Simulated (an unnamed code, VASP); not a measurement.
## GaN: VASP beside the unnamed code

File INCAR:

```
SYSTEM = GaN
ALGO = Normal
DIPOL = 0.5 0.5 0.500
EDIFF = 1E-6
ENCUT = 520
GGA = PE
IDIPOL = 3
ISIF = 2
ISMEAR = 0
LASPH = .True.
LCHARG = .True.
LDIPOL = .True.
LELF = .True.
LREAL = .False.
LVACPOTAV = .True.
LVHAR = .True.
LWAVE = .False.
NBANDS = 56
NELM = 60
PREC = Accurate
SIGMA = 0.05
```

The input KPOINTS:

```
k-points
0
Gamma
  8 8 1
  0 0 0
```

POSCAR

```
GaN
1.0
    3.2162589128      0.0000000000      0.0000000000
    0.0000000000      3.2162589128      0.0000000000
    0.0000000000      0.0000000000     25.2340731927
N Ga
5 5
Direct
    0.0000000000      0.5000000000      0.2972171771
    0.5000000000      0.0000000000      0.3873428761
    0.0000000000      0.5000000000      0.4774685752
    0.5000000000      0.0000000000      0.5675942743
    0.0000000000      0.5000000000      0.6577199734
    0.5000000000      0.5000000000      0.3422800266
    0.0000000000      0.0000000000      0.4324057257
    0.5000000000      0.5000000000      0.5225314248
    0.0000000000      0.0000000000      0.6126571239
    0.5000000000      0.5000000000      0.7027828229
```

Input for the unnamed code:

```yaml
crystal:
  lattice:
    - [3.2162589128, 0.0, 0.0]
    - [0.0, 3.2162589128, 0.0]
    - [0.0, 0.0, 25.2340731927]
  atoms:
    - { symbol: "N", position: [0.0, 0.5, 0.2972171771] }
    - { symbol: Ga, position: [0.5, 0.5, 0.3422800266] }
    - { symbol: "N", position: [0.5, 0.0, 0.3873428761] }
    - { symbol: Ga, position: [0.0, 0.0, 0.4324057257] }
    - { symbol: "N", position: [0.0, 0.5, 0.4774685752] }
    - { symbol: Ga, position: [0.5, 0.5, 0.5225314248] }
    - { symbol: "N", position: [0.5, 0.0, 0.5675942743] }
    - { symbol: Ga, position: [0.0, 0.0, 0.6126571239] }
    - { symbol: "N", position: [0.0, 0.5, 0.6577199734] }
    - { symbol: Ga, position: [0.5, 0.5, 0.7027828229] }
basis:
  ecutwfc: 420
kpoints:
  mp_grid: { grid: [8, 8, 1] }
hamiltonian:
  xc: pbe
scf:
  occupations: { method: gaussian, width: 0.05 }
output:
  forces: true
  stress: true
  eigenvalues: true
  write_density: true
  write_potential: true
  elf: true
  volumetric_format: npy
efield:
  axis: 3
  dipole_correction: true
  ramp_width: 0.04
```

Alike in both runs: task single point; functional PBE; k mesh 8 × 8 × 1; occupations gaussian, width 0.05 eV; no spin polarisation.

|  | VASP | unnamed code |
| --- | --- | --- |
| version | VASP 6.6.1 | unnamed code |
| potentials or method | VASP PAW PBE potentials, release 64 (N, Ga_d) | scalar-relativistic, plane waves, PAW |
| plane-wave cutoff (eV) | 520 | 420 |
| valence electrons in the cell | 90 | 90 |

```csv
,VASP,unnamed code,unnamed code less VASP
gap on the k mesh at the Fermi level (eV),none,none,-
rms of the force components (eV/Å),0.470,0.468,-0.0019
"work function, face that differs most (eV)",5.20,5.19,-0.004
```

A gap of «none» marks a metal or a gap that the smearing closes. The unnamed code's warnings: xc potential rough in thin density.

Cost of the runs:

- unnamed code: 58 s of wall time on 1 thread of an Intel Xeon at 2.7 GHz, started by `dft run input.yaml --threads 1 --pin off --max-ram 2560MiB --backend cpu --events-out ev --progress --plain --runs-dir out`.

Each run was timed once on a host shared with other jobs, which can slow it. A time includes anything else that the run computed. The unnamed code was a development build. These times show the scale of the cost.
